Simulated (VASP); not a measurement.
# GaGe in VASP: further runs

The runs below take GaGe through relaxation of cell and atoms, single point, with PBEsol.

Everything below comes from runs of VASP 6.6.1. Logs are shortened: lines on timing, memory, paths and dates and some standing lists are left out, and cuts for length are marked.

### 1 The cell of the first run

The structure is cubic, space group F-43m (No. 216). Conventional cell: a = 5.796 Å, b = 5.796 Å, c = 5.796 Å, α = 90.00°, β = 90.00°, γ = 90.00°. Ge (site symmetry -43m) has 4 Ga at 2.51 Å within 3.3 Å. Within 3.3 Å of Ga (site symmetry -43m) lie 4 Ge at 2.51 Å.

### 2 Relaxation of cell and atoms, PBEsol, target pressure 30 GPa, at which the enthalpy is minimised

INCAR reads:

```
ALGO = Normal
EDIFF = 1E-7
EDIFFG = -0.02
ENCUT = 500
GGA = PS
GGA_COMPAT = F
IBRION = 2
ISIF = 3
ISMEAR = -1
LASPH = T
LCHARG = F
LREAL = F
LWAVE = F
NELM = 120
NELMIN = 4
NSW = 80
PREC = Accurate
PSTRESS = 300.0
SIGMA = 0.05
```

KPOINTS reads:

```
k-points
0
Gamma
  8 8 8
```

POSCAR reads:

```
GaGe
1.0
    0.0000000000      2.8978440000      2.8978440000
    2.8978440000      0.0000000000      2.8978440000
    2.8978440000      2.8978440000      0.0000000000
Ge Ga
1 1
Direct
    0.0000000000      0.0000000000      0.0000000000
    0.2500000000      0.2500000000      0.2500000000
```

Potentials or basis: VASP PAW PBE potentials, release 64 (Ge_d, Ga_d).

Started as:

```sh
$ cat potpaw_PBE.64/Ge_d/POTCAR potpaw_PBE.64/Ga_d/POTCAR > POTCAR
$ mpirun -np 1 vasp_std > vasp.out
```

OUTCAR:

```text
EDIFF = 1E-7
   EDIFFG = -0.02
   ENCUT = 500
   GGA = PS
   IBRION = 2
   ISIF = 3
   ISMEAR = -1
   LASPH = T
   LREAL = F
   NELM = 120
   NELMIN = 4
   NSW = 80
   PREC = Accurate
   PSTRESS = 300.0

 ion  position               nearest neighbor table
   1  0.000  0.000  0.000-   2 2.51   2 2.51   2 2.51   2 2.51
   2  0.250  0.250  0.250-   1 2.51   1 2.51   1 2.51   1 2.51

  LATTYP: Found a face centered cubic cell.
 ALAT       =     5.7956880000

  Lattice vectors:

 A1 = (   0.0000000000,   2.8978440000,   2.8978440000)
 A2 = (   2.8978440000,   0.0000000000,   2.8978440000)
 A3 = (   2.8978440000,   2.8978440000,   0.0000000000)

Analysis of symmetry for initial positions (statically):
=====================================================================
 Subroutine PRICEL returns:
 Original cell was already a primitive cell.

 Routine SETGRP: Setting up the symmetry group for a
 face centered cubic supercell.

 Subroutine GETGRP returns: Found 24 space group operations
 (whereof 24 operations were pure point group operations)
 out of a pool of 48 trial point group operations.

The static configuration has the point symmetry T_d .

Analysis of symmetry for dynamics (positions and initial velocities):
=====================================================================
 Subroutine PRICEL returns:
 Original cell was already a primitive cell.

 Routine SETGRP: Setting up the symmetry group for a
 face centered cubic supercell.

 Subroutine GETGRP returns: Found 24 space group operations
 (whereof 24 operations were pure point group operations)
 out of a pool of 48 trial point group operations.

The dynamic configuration has the point symmetry T_d .

 Subroutine INISYM returns: Found 24 space group operations
 (whereof 24 operations are pure point group operations),
 and found     1 'primitive' translations

----------------------------------------------------------------------------------------

                                     Primitive cell

  volume of cell :      48.6693

  direct lattice vectors                    reciprocal lattice vectors
     0.000000000  2.897844000  2.897844000    -0.172542069  0.172542069  0.172542069
     2.897844000  0.000000000  2.897844000     0.172542069 -0.172542069  0.172542069
     2.897844000  2.897844000  0.000000000     0.172542069  0.172542069 -0.172542069

  length of vectors
[... 28 lines left out ...]

  Shift w.r.t. Gamma in fractional coordinates (k-lattice)
     0.000000000  0.000000000  0.000000000

 Subroutine IBZKPT returns following result:
 ===========================================

 Found     29 irreducible k-points:

 Following reciprocal coordinates:
            Coordinates               Weight
  0.000000  0.000000  0.000000      1.000000
  0.125000  0.000000  0.000000      8.000000
  0.250000  0.000000  0.000000      8.000000
  0.375000  0.000000  0.000000      8.000000
  0.500000  0.000000  0.000000      4.000000
  0.125000  0.125000  0.000000      6.000000
[... 16 lines left out ...]
  0.500000  0.250000  0.125000     48.000000
 -0.375000  0.250000  0.125000     24.000000
 [... further k-points ...]
   k-points           NKPTS =     29   k-points in BZ     NKDIM =     29   number of bands    NBANDS=     17
   number of dos      NEDOS =    301   number of ions     NIONS =      2
   total plane-waves  NPLWV =  27000
   dimension x,y,z NGX =    30 NGY =   30 NGZ =   30
   dimension x,y,z NGXF=    60 NGYF=   60 NGZF=   60
   ions per type =               1   1
   NGX,Y,Z   is equivalent  to a cutoff of  12.17, 12.17, 12.17 a.u.
   NGXF,Y,Z  is equivalent  to a cutoff of  24.34, 24.34, 24.34 a.u.
 SYSTEM =  unknown system
   PREC   = accura    normal or accurate (medium, high low for compatibility)
   ISTART =      0    job   : 0-new  1-cont  2-samecut
   ICHARG =      2    charge: 1-file 2-atom 10-const
   ISPIN  =      1    spin polarized calculation?
   LNONCOLLINEAR =      F non collinear calculations
   LSORBIT =      F    spin-orbit coupling
   LASPH  =      T    aspherical Exc in radial PAW
   ENCUT  =  500.0 eV  36.75 Ry    6.06 a.u.   7.47  7.47  7.47*2*pi/ulx,y,z
   NELM   =    120;   NELMIN=  4; NELMDL= -5     # of ELM steps
   EDIFF  = 0.1E-06   stopping-criterion for ELM
   LREAL  =      F    real-space projection
   EDIFFG = -.2E-01   stopping-criterion for IOM
   NSW    =     80    number of steps for IOM
   IBRION =      2    ionic relax: 0-MD 1-quasi-New 2-CG
   NFREE  =      1    steps in history (QN), initial steepest desc. (CG)
   ISIF   =      3    stress and relaxation
   ISYM   =      2    0-nonsym 1-usesym 2-fastsym
   POTIM  = 0.5000    time-step for ionic-motion
   TEBEG  =    0.0;   TEEND  =   0.0 temperature during run
   PSTRESS=  300.0 pullay stress
   NELECT =      27.0000    total number of electrons
   NUPDOWN=      -1.0000    fix difference up-down
   EMIN   =  10.00;   EMAX   =-10.00  energy-range for DOS
   EFERMI =   0.00;   METHOD = LEGACY
   ISMEAR =    -1;   SIGMA  =   0.05  broadening in eV -4-tet -1-fermi 0-gaus
   EFERMI_NEDOS =   21; number of points for ismear=-14 and -15
   IALGO  =     38    algorithm
   IMIX   =      4    mixing-type and parameters
     AMIX     =   0.40;   BMIX     =  1.00
     AMIX_MAG =   1.60;   BMIX_MAG =  1.00
  volume/ion in A,a.u.               =      24.33       164.22
  Fermi-wavevector in a.u.,A,eV,Ry     =   1.345172  2.542006 24.619567  1.809487
  Thomas-Fermi vector in A             =   2.473106
   LORBIT       =      0    0 simple, 1 ext, 2 COOP (PROOUT), +10 PAW based schemes
   GGA     = PS    functional components
   LHFCALC =     F    Hartree Fock is set to
   AEXX    =    0.0000 exact exchange contribution
   IVDW    =     0    specifies the selected vdW correction
   LEPSILON=     F    determine dielectric tensor
   LRPA    =     F    only Hartree local field effects (RPA)
 conjugate gradient relaxation of ions
 non-spin polarized calculation
  energy-cutoff  :      500.00
  volume of cell :       48.67
 maximum number of plane-waves:      1254
 NGX is ok and might be reduce to    30

--------------------------------------- Ionic step        1  -------------------------------------------

 number of electron      26.9999991 magnetization

 Free energy of the ion-electron system (eV)
  ---------------------------------------------------
  ext. energy  EPLUGINS =         0.00000000
  ---------------------------------------------------
  free energy    TOTEN  =        -7.89956946 eV

  energy without entropy =       -7.89105204  energy(sigma->0) =       -7.89531075

 E-fermi :   2.9228     XC(G=0):  -9.7394

 val. band max:        2.6815875101   @ k =   0.2500   0.2500   0.0000
 cond. band min:       2.9619576186   @ k =  -0.1250   0.1250   0.0000
 fundamental gap:      0.2803701084
 Fermi energy:         2.9227870291
[... 1120 lines left out ...]
--------------------------------------- Ionic step        5  -------------------------------------------

 number of electron      26.9999984 magnetization

 Free energy of the ion-electron system (eV)
  ---------------------------------------------------
  ext. energy  EPLUGINS =         0.00000000
  ---------------------------------------------------
  free energy    TOTEN  =        -7.09981759 eV

  energy without entropy =       -7.09170039  energy(sigma->0) =       -7.09575899

 E-fermi :   5.8252     XC(G=0): -11.3566

 val. band max:        5.8142071319   @ k =   0.3750   0.1250   0.0000
 cond. band min:       5.8425312756   @ k =   0.5000   0.1250   0.0000
 fundamental gap:      0.0283241437
 Fermi energy:         5.8251612125
[... 513 lines left out ...]
  energy  without entropy=       -7.0917003904  energy(sigma->0) =       -7.09575899

  enthalpy is  TOTEN    =        -0.5531919606 eV   P V=        6.5466256316

 reached required accuracy - stopping structural energy minimisation
```

OSZICAR:

```text
N       E                     dE             d eps       ncg     rms          rms(c)
DAV:   1     0.132380843417E+03    0.13238E+03   -0.14514E+04   994   0.337E+03
[... 56 lines left out ...]
DAV:   2    -0.711980593237E+01    0.66996E-01   -0.12194E-01  1230   0.841E+00    0.816E-01
DAV:   3    -0.710167765632E+01    0.18128E-01   -0.23779E-02  1351   0.319E+00    0.201E-01
DAV:   4    -0.710002544168E+01    0.16522E-02   -0.15780E-03  1205   0.690E-01    0.924E-02
DAV:   5    -0.709981564685E+01    0.20979E-03   -0.23270E-04  1081   0.305E-01    0.295E-02
DAV:   6    -0.709981943487E+01   -0.37880E-05   -0.10032E-05  1282   0.529E-02    0.393E-03
DAV:   7    -0.709981752270E+01    0.19122E-05   -0.32401E-06  1245   0.402E-02    0.948E-04
DAV:   8    -0.709981759217E+01   -0.69467E-07   -0.76758E-08   613   0.426E-03
   5 F= -.55319196E+00 E0= -.54913336E+00  d E =-.176671E+01
```

Wall time 2.4 min (1 thread of Intel Xeon 8481C, shared host); peak memory 0.19 GiB.

Results:

- Free energy: -7.0998 eV
- Relaxed volume: 17.48 Å³/atom
- Relaxed cell: a = 3.670 Å, b = 3.670 Å, c = 3.670 Å, α = 60.00°, β = 60.00°, γ = 60.00°
- Space group after relaxing (to 0.1 Å): F-43m (No. 216)
- Energy change on relaxing (the run minimises the enthalpy): +399.9 meV/atom
- Ionic steps: 5
- Pressure after relaxing: 30.0 GPa
- Band gap on the k mesh: zero (an odd number of electrons rules out a gap without spin polarisation)

Step by step:
```csv
step,energy change (eV),largest force (eV/Å),pressure (GPa),volume (Å³)
1,0.0000,0.0000,-2.45,48.67
2,9.3316,0.0000,246.72,21.55
3,0.5567,0.0000,23.25,36.43
4,0.6934,0.0000,27.13,35.56
5,0.7998,0.0000,29.99,34.96
```

Final structure:
```xyz
2
Lattice="0.0000 2.5953 2.5953 2.5953 0.0000 2.5953 2.5953 2.5953 0.0000" Properties=species:S:1:pos:R:3 pbc="T T T"
Ge    0.0000    0.0000    0.0000
Ga    1.2977    1.2977    1.2977
```

Caveat: the cell is relaxed towards a set pressure, so the run minimises the enthalpy, not the energy; the volume moved by over 15 % at a fixed basis, so the end points are rough; the PAW data sets were made with another functional, which shifts forces and pressure a little; an odd number of electrons without spin polarisation forces a metal; a magnetic or distorted state may lie lower.

### 3 Single point, PBEsol

INCAR reads:

```
SYSTEM = GaGe
PREC = Accurate ; ENCUT = 500
EDIFF = 1E-6 ; ISMEAR = -1
SIGMA = 0.05 ; LREAL = .False.
LASPH = .True. ; NELM = 120
ALGO = Normal ; ISIF = 2
LWAVE = .False. ; LCHARG = .True.
GGA = PS ; LELF = .True.
LVHAR = .True. ; NBANDS = 20
GGA_COMPAT = .False.
```

KPOINTS reads:

```
regular mesh
0
Gamma
  8 8 8
  0 0 0
```

POSCAR reads:

```
GaGe
1.0
   -0.0289784400      2.8978440000      2.8978440000
    2.8978440000     -0.0289784400      2.8978440000
    2.8688655600      2.8688655600      0.0000000000
Ge Ga
1 1
Direct
    0.0000000000      0.0000000000      0.0000000000
    0.2500000000      0.2500000000      0.2500000000
```

Potentials or basis: VASP PAW PBE potentials, release 64 (Ge_d, Ga_d).

Started as:

```sh
$ cat potpaw_PBE.64/Ge_d/POTCAR potpaw_PBE.64/Ga_d/POTCAR > POTCAR
$ mpirun -np 1 vasp_std > vasp.out
```

OUTCAR:

```text
SYSTEM = GaGe
   PREC = Accurate
   ENCUT = 500
   EDIFF = 1E-6
   ISMEAR = -1
   LREAL = .False.
   LASPH = .True.
   NELM = 120
   ISIF = 2
   GGA = PS

 ion  position               nearest neighbor table
   1  0.000  0.000  0.000-   2 2.49   2 2.49   2 2.53   2 2.53
   2  0.250  0.250  0.250-   1 2.49   1 2.49   1 2.53   1 2.53

  LATTYP: Found a body centered orthorhombic cell.
 ALAT       =     4.0571885836
 B/A-ratio  =     1.0202020202
 C/A-ratio  =     1.4284985479

[... 739 lines left out ...]
 [... further k-points ...]

------------------------ aborting loop because EDIFF is reached ----------------------------------------

  FORCE on cell =-STRESS in cart. coord.  units (eV):
  Direction    XX          YY          ZZ          XY          YZ          ZX
  --------------------------------------------------------------------------------------
  -------------------------------------------------------------------------------------
  Total       -0.7318466     -0.7318466     -0.7385458      0.2872577      0.0000000      0.0000000
  in kB      -24.0945626    -24.0945626    -24.3151206      9.4573755      0.0000000      0.0000000
  external PRESSURE =     -24.1680819 kB  Pullay stress =       0.0000000 kB

 VOLUME and BASIS-vectors are now :
 -----------------------------------------------------------------------------
  energy-cutoff  :      500.00
  volume of cell :       48.66
      direct lattice vectors                 reciprocal lattice vectors
    -0.028978440  2.897844000  2.897844000    -0.170833732  0.170833732  0.172542069
     2.897844000 -0.028978440  2.897844000     0.170833732 -0.170833732  0.172542069
     2.868865560  2.868865560  0.000000000     0.174284918  0.174284918 -0.172542069

 POSITION                                       TOTAL-FORCE (eV/Angst)
 -----------------------------------------------------------------------------------
      0.00000      0.00000      0.00000         0.000000      0.000000     -0.152242
      1.43443      1.43443      1.44892        -0.000000     -0.000000      0.152242
 -----------------------------------------------------------------------------------
    total drift:                                0.000000      0.000000      0.000150

  FREE ENERGIE OF THE ION-ELECTRON SYSTEM (eV)
  ---------------------------------------------------
  free  energy   TOTEN  =        -7.8968120481 eV

  energy  without entropy=       -7.8889597433  energy(sigma->0) =       -7.89288590
```

OSZICAR:

```text
N       E                     dE             d eps       ncg     rms          rms(c)
DAV:   1     0.161942777677E+03    0.16194E+03   -0.13619E+04  3960   0.292E+03
DAV:   2     0.158125827584E+02   -0.14613E+03   -0.14268E+03  3840   0.530E+02
DAV:   3    -0.723284737867E+01   -0.23045E+02   -0.22920E+02  4264   0.136E+02
DAV:   4    -0.796246724582E+01   -0.72962E+00   -0.72909E+00  4356   0.261E+01
DAV:   5    -0.797487111922E+01   -0.12404E-01   -0.12403E-01  4272   0.378E+00    0.221E+00
DAV:   6    -0.791342041445E+01    0.61451E-01   -0.99956E-02  4512   0.492E+00    0.122E+00
DAV:   7    -0.789735622233E+01    0.16064E-01   -0.29941E-02  5204   0.218E+00    0.262E-01
DAV:   8    -0.789671826398E+01    0.63796E-03   -0.55159E-03  4152   0.843E-01    0.571E-02
DAV:   9    -0.789679708831E+01   -0.78824E-04   -0.31001E-04  4304   0.229E-01    0.240E-02
DAV:  10    -0.789681031516E+01   -0.13227E-04   -0.38559E-05  4488   0.594E-02    0.631E-03
DAV:  11    -0.789681198470E+01   -0.16695E-05   -0.46605E-06  4176   0.248E-02    0.135E-03
DAV:  12    -0.789681204806E+01   -0.63369E-07   -0.44263E-07  2580   0.918E-03
   1 F= -.78968120E+01 E0= -.78928859E+01  d E =-.785230E-02
```

stdout:

```text
POSCAR found type information on POSCAR GeGa
 POSCAR found :  2 types and       2 ions
 scaLAPACK will be used
 -----------------------------------------------------------------------------
|                                                                             |
|                                                                             |
|     You enforced a specific xc type in the INCAR file but a different       |
|     I HOPE YOU KNOW WHAT YOU ARE DOING!                                     |
|                                                                             |
 -----------------------------------------------------------------------------

 LDA part: xc-table for (Slater+PW92), standard interpolation
 POSCAR, INCAR and KPOINTS ok, starting setup
 FFT: planning ... GRIDC
 FFT: planning ... GRID_SOFT
 FFT: planning ... GRID
 WAVECAR not read
 entering main loop
```

Wall time 84 s (1 thread of AMD EPYC (Zen 3), shared host); peak memory 0.2 GiB.

Results:

```
Free energy            : -7.8968 eV
Pressure               : -2.4 GPa
Largest force          : 0.152 eV/Å
Band gap on the k mesh : zero (an odd number of electrons rules out a gap without spin polarisation)
```

Forces in eV/Å, atoms in the order of the input:
```
Ge   0.000  0.000 -0.152
Ga   0.000  0.000  0.152
```

Levels at points of the mesh, in eV from the Fermi level:
```
           k point  band 10  band 11  band 12  band 13  band 14  band 15  band 16  band 17  band 18  band 19
(0.00, 0.00, 0.00)   -14.24   -10.54     1.67     1.69     1.73     2.03     4.22     4.38     4.50     7.56
(0.50, 0.00, 0.00)   -14.23    -8.63    -5.36     0.44     0.44     2.11     5.29     5.45     8.13    11.28
(0.50, 0.50, 0.00)   -14.23    -7.52    -5.81    -1.35    -1.15     2.20     2.46    11.00    11.04    12.17
(0.00, 0.00, 0.50)   -14.23    -8.51    -5.40     0.34     0.35     1.95     5.22     5.38     8.03    11.35
(0.50, 0.00, 0.50)   -14.23    -7.51    -5.81    -1.25    -1.25     2.27     2.38    10.97    10.99    12.22
```

Caveat: the PAW data sets were made with another functional, which shifts forces and pressure a little; an odd number of electrons without spin polarisation forces a metal; a magnetic or distorted state may lie lower.

The gap in the log of VASP goes by the Fermi energy; the results here count the filled bands.